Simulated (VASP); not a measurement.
Set up this calculation in VASP 6.6.1, as the native input.

```
Task                   : single point
Functional             : r2SCAN
Potentials or basis    : VASP PAW PBE potentials, release 64 (Rh_sv_GW)
Cutoff                 : 680 eV
k mesh                 : 24 × 24 × 24
Occupations            : gaussian, width 0.15 eV
Spin                   : no spin polarisation
Dipole correction      : no
Further INCAR settings : ALGO = Normal; EDIFF = 1e-06; NBANDS = 14
```

The system is Rh.

```
Rh
1.0
     0.09885    1.95224    1.95224
     1.95224    0.09885    1.95224
     1.95224    1.95224    0.09885
Rh
1
Direct
  0.00000 0.00000 0.00000
```

This cell differs from its parent crystal: ratio of the length along [111] to the lengths across it x 1.08, volume and fractional coordinates fixed.

One way to write it, as run:

POSCAR

```
Rh
1.0
    0.0988473943      1.9522360377      1.9522360377
    1.9522360377      0.0988473943      1.9522360377
    1.9522360377      1.9522360377      0.0988473943
Rh
1
Direct
    0.0000000000      0.0000000000      0.0000000000
```

INCAR.step1

```
SYSTEM = Rh
ALGO     = Normal         ! electronic algorithm
EDIFF    = 1E-5           ! SCF threshold, eV
ENCUT    = 680            ! plane-wave cutoff, eV
GGA      = PE             ! functional
GGA_COMPAT= .False.      
ISMEAR   = 0              ! smearing method
LASPH    = .True.         ! aspherical terms in the spheres
LCHARG   = .False.        ! write CHGCAR
LREAL    = .False.        ! projectors in reciprocal space
LWAVE    = .True.         ! write WAVECAR
NBANDS   = 14             ! bands
NELM     = 120            ! most SCF steps
PREC     = Accurate       ! precision mode
SIGMA    = 0.15           ! smearing width, eV
```

INCAR.step2

```
SYSTEM = Rh
ALGO     = Normal         ! electronic algorithm
EDIFF    = 1E-6           ! SCF threshold, eV
ENCUT    = 680            ! plane-wave cutoff, eV
GGA_COMPAT= .False.      
ISIF     = 2              ! what is computed and relaxed
ISMEAR   = 0              ! smearing method
ISTART   = 1            
LASPH    = .True.         ! aspherical terms in the spheres
LCHARG   = .False.        ! write CHGCAR
LMIXTAU  = .True.       
LREAL    = .False.        ! projectors in reciprocal space
LWAVE    = .False.        ! write WAVECAR
METAGGA  = R2SCAN         ! meta-GGA
NBANDS   = 14             ! bands
NELM     = 120            ! most SCF steps
PREC     = Accurate       ! precision mode
SIGMA    = 0.15           ! smearing width, eV
```

KPOINTS

```
k-points
0
Gamma
  24 24 24
  0 0 0
```

Potentials or basis: VASP PAW PBE potentials, release 64 (Rh_sv_GW).

Run with:

```sh
$ cat potpaw_PBE.64/Rh_sv_GW/POTCAR > POTCAR
$ cp INCAR.step1 INCAR
$ mpirun -np 1 vasp_std > vasp.out
$ cp INCAR.step2 INCAR
$ mpirun -np 1 vasp_std > vasp.out
```

Results of the run:

```yaml
Pressure: 1.7 GPa
Band_gap_on_the_k_mesh: zero (an odd number of electrons rules out a gap without spin polarisation)
```

Caveat: the PAW data sets were made with another functional, which shifts forces and pressure a little.

Wall time 12 min on 1 thread of AMD EPYC 9R45 96-Core Processor (Zen 5), on a shared host, peak memory 0.55 GiB.
